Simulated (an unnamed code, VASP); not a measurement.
# CsCl: VASP beside the unnamed code

```
Cs Cl
1.0
     0.00000    3.57884    3.57884
     3.57884    0.00000    3.57884
     3.57884    3.57884    0.00000
Cs Cl
1 1
Direct
  0.00000 0.00000 0.00000
  0.50000 0.50000 0.50000
```

Change from the starting cell: volume scaled by 1.06.

Alike in both runs: task single point; functional LDA; k mesh 6 × 6 × 6; occupations fermi-dirac, width 0.02 eV; no spin polarisation.

```csv
,VASP,unnamed code
version,VASP 6.6.1,unnamed code
potentials or method,"VASP PAW LDA potentials, release 64 (Cs_sv, Cl), cutoff 500 eV","all-electron LAPW, scalar-relativistic"
```

```csv
,VASP,unnamed code,unnamed code less VASP
gap on the k mesh at the Fermi level (eV),4.33,4.33,0.000
pressure (GPa),-2.2,-2.2,0.00
```

LDA's correlation is that of Perdew and Zunger in VASP and of Perdew and Wang (1992) in the unnamed code. The unnamed code ran all-electron here, and VASP with PAW potentials.

Spin-orbit coupling is off throughout.

Run times:

- unnamed code: 6.9 s of wall time on 1 thread of an Arm Neoverse V1, started by `dft run input.yaml --threads 1 --pin off --max-ram 3072MiB --backend cpu --events-out ev --progress --plain --runs-dir out`.

Each run was timed once on a shared host, so it is rough. A run may also have computed things that aren't shown. The unnamed code was a development build.
